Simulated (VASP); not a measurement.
Set up this calculation in VASP 6.6.1, as the native input.

```
Task                   : single point
Functional             : LDA
Potentials or basis    : VASP PAW LDA potentials, release 64 (B, As)
Cutoff                 : 500 eV
k mesh                 : 10 × 10 × 10
Occupations            : gaussian, width 0.02 eV
Spin                   : no spin polarisation
Dipole correction      : no
Further INCAR settings : ALGO = Normal; EDIFF = 1e-06; NBANDS = 11
```

The structure of BAs lies in POSCAR:

```
BAs
1.0
    0.0000000000      2.4126011511      2.4126011511
    2.4126011511      0.0000000000      2.4126011511
    2.4126011511      2.4126011511      0.0000000000
B As
1 1
Direct
    0.0000000000      0.0000000000      0.0000000000
    0.2500000000      0.2500000000      0.2500000000
```

These files were run (other wordings do the same):

INCAR

```
SYSTEM = BAs
PREC     = Accurate       ! precision mode
ENCUT    = 500            ! plane-wave cutoff, eV
EDIFF    = 1E-6           ! SCF threshold, eV
ISMEAR   = 0              ! smearing method
SIGMA    = 0.02           ! smearing width, eV
LREAL    = .False.        ! projectors in reciprocal space
LASPH    = .True.         ! aspherical terms in the spheres
NELM     = 120            ! most SCF steps
ALGO     = Normal         ! electronic algorithm
ISIF     = 2              ! what is computed and relaxed
LWAVE    = .False.        ! write WAVECAR
LCHARG   = .False.        ! write CHGCAR
GGA      = CA             ! functional
NBANDS   = 11             ! bands
GGA_COMPAT= .False.
```

KPOINTS

```
Automatic mesh
0
Gamma
  10 10 10
  0 0 0
```

Potentials or basis: VASP PAW LDA potentials, release 64 (B, As).

Run with:

```console
$ cat potpaw_LDA.64/B/POTCAR potpaw_LDA.64/As/POTCAR > POTCAR
$ mpirun -np 1 vasp_std > vasp.out
```

It gave:

```yaml
Pressure: -6.9 GPa
Band_gap_on_the_k_mesh: 1.15 eV (least direct gap 3.21 eV)
```

Caveat: the cell stands under tension.

It took 12 s on 1 thread of Intel Xeon 8481C, with other jobs on the host, peak memory 0.14 GiB.
